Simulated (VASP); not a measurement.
Sn3Te: single point with PBE

Sn3Te:

```
Te Sn
1.0
    -2.33118    2.33118    5.58909
     2.33118   -2.33118    5.58909
     2.33118    2.33118   -5.58909
Te Sn
1 3
Direct
  0.00000 0.00000 0.00000
  0.50000 0.50000 0.00000
  0.25000 0.75000 0.50000
  0.75000 0.25000 0.50000
```

```json
{
  "Program": "VASP 6.6.1",
  "Task": "single point",
  "Functional": "PBE",
  "Potentials or basis": "VASP PAW PBE potentials, release 64 (Te, Sn_d)",
  "Cutoff": "520 eV",
  "k mesh": "8 × 8 × 8",
  "Occupations": "fermi-dirac, width 0.05 eV",
  "Spin": "no spin polarisation"
}
```

```yaml
Pressure: -2.0 GPa
Band_gap_on_the_k_mesh: zero (bands 24 and 25 overlap by 0.79 eV)
```

Stress tensor (GPa, compression positive):
```
-2.02  0.00  0.00
 0.00 -2.02  0.00
 0.00  0.00 -1.91
```

Levels at points of the mesh, in eV from the Fermi level:
| k point | band 20 | band 21 | band 22 | band 23 | band 24 | band 25 | band 26 | band 27 | band 28 | band 29 |
| --- | --- | --- | --- | --- | --- | --- | --- | --- | --- | --- |
| (0.00, 0.00, 0.00) | -4.18 | -2.95 | -2.95 | -1.53 | -1.53 | -0.30 | 0.48 | 2.57 | 2.57 | 4.95 |
| (0.50, 0.00, 0.00) | -2.37 | -2.16 | -1.82 | -0.90 | -0.58 | 0.68 | 0.98 | 1.03 | 1.17 | 1.64 |
| (0.50, 0.50, 0.00) | -4.97 | -4.42 | -3.13 | -2.37 | -1.49 | -0.41 | 2.44 | 2.54 | 4.60 | 4.92 |
| (0.50, 0.50, 0.50) | -3.57 | -3.57 | -1.08 | -0.15 | -0.15 | 0.47 | 1.48 | 1.97 | 3.35 | 3.35 |

It took 4 min on 1 thread of AMD EPYC 9R45 96-Core Processor (Zen 5), on a shared host, peak memory 0.41 GiB.

Caveat: semilocal functionals underestimate gaps, and a narrow one can read as zero; spin-orbit coupling is left out, which moves the levels of the heavy elements.
